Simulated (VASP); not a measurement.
# SiSbSe (P-6m2) in VASP: notebook, part 3 of 3

VASP 6.6.1. Earlier steps stand in the parts before.

### 4 Relaxation of cell and atoms, PBE

This run uses another cell than the first one, of 28.55 Å³/atom.

The input, INCAR:

```
SYSTEM = SiSbSe
PREC = Accurate
ENCUT = 500
EDIFF = 1E-7
ISMEAR = 0
SIGMA = 0.2
LREAL = .FALSE.
LASPH = .TRUE.
NELM = 120
ALGO = Normal
ISIF = 3
LWAVE = .FALSE.
LCHARG = .FALSE.
GGA = PE
IBRION = 2
NSW = 36
EDIFFG = -0.08
GGA_COMPAT = .FALSE.
NELMIN = 4
```

The input, KPOINTS:

```
Automatic mesh
0
G
  5 5 4
  0 0 0
```

The input, POSCAR:

```
SiSbSe
1.0
    4.2974050800      0.0000000000      0.0000000000
   -2.1487025400      3.7216619700      0.0000000000
    0.0000000000      0.0000000000      5.3543932400
Si Sb Se
1 1 1
Direct
    0.0000000000      0.0000000000      0.0000000000
    0.3333333300      0.6666666700      0.5000000000
    0.3333333300      0.6666666700      0.0000000000
```

Potentials or basis: VASP PAW PBE potentials, release 64 (Si, Sb, Se).

Command:

```sh
$ cat potpaw_PBE.64/Si/POTCAR potpaw_PBE.64/Sb/POTCAR potpaw_PBE.64/Se/POTCAR > POTCAR
$ mpirun -np 1 vasp_std > vasp.out
```

OUTCAR:

```text
SYSTEM = SiSbSe
   PREC = Accurate
   ENCUT = 500
   EDIFF = 1E-7
   ISMEAR = 0
   LREAL = .FALSE.
   LASPH = .TRUE.
   NELM = 120
   ISIF = 3
   GGA = PE
   IBRION = 2
   NSW = 36
   EDIFFG = -0.08
   NELMIN = 4

 ion  position               nearest neighbor table
   1  0.000  0.000  0.000-   3 2.48   3 2.48   3 2.48
   2  0.333  0.667  0.500-   3 2.68   3 2.68
   3  0.333  0.667  0.000-   1 2.48   1 2.48   1 2.48   2 2.68   2 2.68

  LATTYP: Found a hexagonal cell.
 ALAT       =     4.2974050800
 C/A-ratio  =     1.2459596292

  Lattice vectors:

 A1 = (   4.2974050800,   0.0000000000,   0.0000000000)
 A2 = (  -2.1487025400,   3.7216619700,   0.0000000000)
 A3 = (   0.0000000000,   0.0000000000,   5.3543932400)

Analysis of symmetry for initial positions (statically):
[... 174 lines left out ...]
  -------------------------------------------------------------------------------------
  Total        1.9433441      1.9433441      5.4940369      0.0000000      0.0000000      0.0000000
  in kB       36.3585704     36.3585704    102.7894801      0.0000000      0.0000000      0.0000000
  external PRESSURE =      58.5022069 kB  Pullay stress =       0.0000000 kB
[... 61 lines left out ...]
--------------------------------------- Ionic step        3  -------------------------------------------

 number of electron      15.0000000 magnetization

 Free energy of the ion-electron system (eV)
  ---------------------------------------------------
  ext. energy  EPLUGINS =         0.00000000
  ---------------------------------------------------
  free energy    TOTEN  =       -10.70065302 eV

  energy without entropy =      -10.63524468  energy(sigma->0) =      -10.66794885

 E-fermi :   3.5135     XC(G=0):  -8.4093

 val. band max:        3.4988050575   @ k =   0.4000  -0.0000   0.0000
 cond. band min:       3.5305977717   @ k =   0.2000   0.2000   0.5000
 fundamental gap:      0.0317927142
 Fermi energy:         3.5134623928

 k-point     1 :       0.0000    0.0000    0.0000
  band No.  band energies     occupation
      1     -10.9521      2.00000
      2      -5.0081      2.00000
      3      -2.0977      2.00000
      4      -1.3424      2.00000
      5      -0.4664      2.00000
      6      -0.4664      2.00000
      7       4.6274      0.00000
      8       4.6274      0.00000
      9       5.1973      0.00000
     10       5.1973      0.00000
     11       5.3036      0.00000
[... 224 lines left out ...]
  FREE ENERGIE OF THE ION-ELECTRON SYSTEM (eV)
  ---------------------------------------------------
  free  energy   TOTEN  =       -10.7006530192 eV

  energy  without entropy=      -10.6352446813  energy(sigma->0) =      -10.66794885

 reached required accuracy - stopping structural energy minimisation
```

OSZICAR:

```text
N       E                     dE             d eps       ncg     rms          rms(c)
DAV:   1     0.604068763439E+02    0.60407E+02   -0.52130E+03   330   0.991E+02
DAV:   2    -0.567196957876E+01   -0.66079E+02   -0.62403E+02   434   0.163E+02
DAV:   3    -0.104687257643E+02   -0.47968E+01   -0.46514E+01   387   0.482E+01
[... 32 lines left out ...]
DAV:   6    -0.107006533663E+02    0.15525E-06   -0.22689E-05   357   0.344E-02    0.115E-02
DAV:   7    -0.107006533966E+02   -0.30303E-07   -0.20387E-06   379   0.107E-02    0.281E-03
DAV:   8    -0.107006532310E+02    0.16564E-06   -0.36525E-07   329   0.406E-03    0.122E-03
DAV:   9    -0.107006530241E+02    0.20692E-06   -0.42981E-08   180   0.166E-03    0.288E-04
DAV:  10    -0.107006530192E+02    0.48935E-08   -0.80493E-09   180   0.639E-04
   3 F= -.10700653E+02 E0= -.10667949E+02  d E =-.228022E+00
```

Run time: 41 s. Hardware: 1 thread of Intel Xeon 8481C, shared host; peak memory 0.21 GiB.

What came out:

```yaml
Free_energy: -10.7007 eV
Relaxed_volume: 32.25 Å³/atom
Relaxed_cell: a = 4.409 Å, b = 4.409 Å, c = 5.747 Å, α = 90.00°, β = 90.00°, γ = 120.00°
Space_group_after_relaxing_to_0.1_Å: P-6m2 (No. 187)
Energy_gained_by_relaxing: 76.0 meV/atom
Ionic_steps: 3
Pressure_after_relaxing: 0.1 GPa
Band_gap_on_the_k_mesh: zero (an odd number of electrons rules out a gap without spin polarisation)
```

Step by step:
```
step  energy change (eV)  largest force (eV/Å)  pressure (GPa)  volume (Å³)
   1              0.0000                0.0000            5.85        85.64
   2             -0.2218                0.0000           -0.71        99.12
   3             -0.2280                0.0000            0.06        96.75
```

Final structure:
```cif
data_structure
_symmetry_space_group_name_H-M 'P 1'
_symmetry_Int_Tables_number 1
_cell_length_a 4.4089
_cell_length_b 4.4089
_cell_length_c 5.7470
_cell_angle_alpha 90.000
_cell_angle_beta 90.000
_cell_angle_gamma 120.000
_cell_volume 96.75
loop_
_atom_site_label
_atom_site_type_symbol
_atom_site_fract_x
_atom_site_fract_y
_atom_site_fract_z
_atom_site_occupancy
Si1 Si 0.00000 0.00000 0.00000 1
Sb1 Sb 0.33333 0.66667 0.50000 1
Se1 Se 0.33333 0.66667 0.00000 1
```

Caveat: spin-orbit coupling is left out, which moves the levels of the heavy elements; an odd number of electrons without spin polarisation forces a metal; a magnetic or distorted state may lie lower.

### 5 Relaxation of cell and atoms, PBE

The input, INCAR:

```
SYSTEM = SiSbSe
ALGO = Normal ; EDIFF = 1E-7
EDIFFG = -0.08 ; ENCUT = 500
GGA = PE ; GGA_COMPAT = .False.
IBRION = 2 ; ISIF = 3
ISMEAR = 0 ; LASPH = .True.
LCHARG = .False. ; LREAL = .False.
LWAVE = .False. ; NELM = 120
NELMIN = 4 ; NSW = 36
PREC = Accurate ; SIGMA = 0.2
```

The input, KPOINTS:

```
k-points
0
Gamma
  4 4 2
  0 0 0
```

The input, POSCAR:

```
SiSbSe
1.0
    4.6750094700      0.0000000000      0.0000000000
   -2.3375047400      4.0486769700      0.0000000000
    0.0000000000      0.0000000000      7.5508284500
Si Sb Se
2 2 2
Direct
    0.3333333300      0.6666666700      0.2969999900
    0.3333333300      0.6666666700      0.7030000100
    0.6666666700      0.3333333300      0.2158000000
    0.6666666700      0.3333333300      0.7842000000
    0.0000000000      0.0000000000      0.5000000000
    0.0000000000      0.0000000000      0.0000000000
```

Command:

```sh
$ cat potpaw_PBE.64/Si/POTCAR potpaw_PBE.64/Sb/POTCAR potpaw_PBE.64/Se/POTCAR > POTCAR
$ mpirun -np 1 vasp_std > vasp.out
```

Run time: 3.6 min. Hardware: 1 thread of Intel Xeon (Emerald Rapids), shared host; peak memory 0.27 GiB.

The run converged. Its results:

```yaml
Free_energy: -24.6321 eV
Relaxed_volume: 22.77 Å³/atom
Relaxed_cell: a = 4.509 Å, b = 4.509 Å, c = 7.761 Å, α = 90.00°, β = 90.00°, γ = 120.00°
Space_group_after_relaxing_to_0.1_Å: P-6m2 (No. 187)
Energy_gained_by_relaxing: 121.7 meV/atom
Ionic_steps: 11
Pressure_after_relaxing: 0.3 GPa
Largest_force_after_relaxing: 0.078 eV/Å
Band_gap_on_the_k_mesh: zero (bands 15 and 16 overlap by 1.75 eV)
```

Forces in eV/Å, atoms in the order of the input:
```
Si   0.000  0.000  0.078
Si   0.000  0.000 -0.078
Sb   0.000  0.000  0.048
Sb   0.000  0.000 -0.048
Se   0.000  0.000  0.000
Se   0.000  0.000  0.000
```

Stress tensor (GPa, compression positive):
```
0.40 0.00 0.00
0.00 0.40 0.00
0.00 0.00 0.23
```

Step by step:
```csv
step,energy change (eV),largest force (eV/Å),pressure (GPa),volume (Å³)
1,0.0000,0.9337,-2.69,142.92
2,-0.1484,1.1319,0.82,134.81
3,-0.1559,1.1873,2.03,132.56
4,-0.2868,1.2217,2.29,131.56
5,-0.5956,0.4401,3.83,128.58
6,-0.6942,0.1315,-0.65,137.47
7,-0.6982,0.0563,0.00,135.91
8,-0.7162,0.0898,-0.21,136.70
9,-0.7243,0.2430,-0.40,137.71
10,-0.7301,0.0969,0.26,136.74
11,-0.7302,0.0776,0.34,136.62
```

Final structure:
```
Si Sb Se
1.0
     4.50871    0.00000    0.00000
    -2.25435    3.90465    0.00000
     0.00000    0.00000    7.76060
Si Sb Se
2 2 2
Direct
  0.33333 0.66667 0.34606
  0.33333 0.66667 0.65394
  0.66667 0.33333 0.21810
  0.66667 0.33333 0.78190
  0.00000 0.00000 0.50000
  0.00000 0.00000 0.00000
```

Levels at points of the mesh, in eV from the Fermi level:
```tsv
k point	band 11	band 12	band 13	band 14	band 15	band 16	band 17	band 18	band 19
(0.00, 0.00, 0.00)	-1.50	-1.44	-1.42	-1.42	-1.22	-1.22	-0.87	-0.51	1.75
(0.50, 0.00, 0.00)	-2.61	-2.46	-1.83	-0.90	0.53	0.85	1.10	2.22	3.73
(0.00, 0.00, 0.50)	-2.04	-2.04	-1.83	-1.07	-1.07	-0.98	0.12	0.30	1.77
(0.50, 0.00, 0.50)	-2.83	-2.55	-0.56	-0.39	-0.31	0.48	1.57	2.49	2.84
```

Caveat: the k points lie up to 0.40 Å⁻¹ apart in the final cell, too coarse for converged energies and pressures of a metal; spin-orbit coupling is left out, which moves the levels of the heavy elements; the relaxation stopped at a loose force limit of 0.08 eV/Å, so its end isn't a converged minimum.

### 6 Summary

```tsv
task	cell	k mesh	gap on the mesh (eV)	pressure (GPa)	relaxed volume (Å³/atom)
single point	a = 4.400, b = 4.400, c = 5.716 Å, angles 90.0, 90.0, 120.0°, 3 atoms, atomic positions A	5 × 5 × 4	none	0.4	-
single point	a = 4.856, b = 4.856, c = 3.368 Å, angles 90.0, 90.0, 120.0°, 3 atoms, atomic positions B	5 × 5 × 5	none	-0.1	-
relaxation of cell and atoms	relaxed from a = 4.297, b = 4.297, c = 5.354 Å, angles 90.0, 90.0, 120.0°, 3 atoms, atomic positions A	5 × 5 × 4	none	0.1	32.25
relaxation of cell and atoms	relaxed from a = 4.675, b = 4.675, c = 7.551 Å, angles 90.0, 90.0, 120.0°, 6 atoms, atomic positions C	4 × 4 × 2	none	0.3	22.77
```

Alike in all rows: level PBE; potentials or basis VASP PAW PBE potentials, release 64 (Si, Sb, Se); no spin polarisation; cutoff (eV) 500; smearing gaussian 0.2 eV.

Caveats: some runs use coarse meshes; spin-orbit coupling is left out, which moves the levels of the heavy elements; an odd number of electrons without spin polarisation forces a metal (at least some runs); a magnetic or distorted state may lie lower (at least some runs); the relaxation stopped at a loose force limit of 0.08 eV/Å, so its end isn't a converged minimum (at least some runs).

Absolute energies hang on the potentials; compare differences alone.

The gap in the log of VASP goes by the Fermi energy; the results here count the filled bands.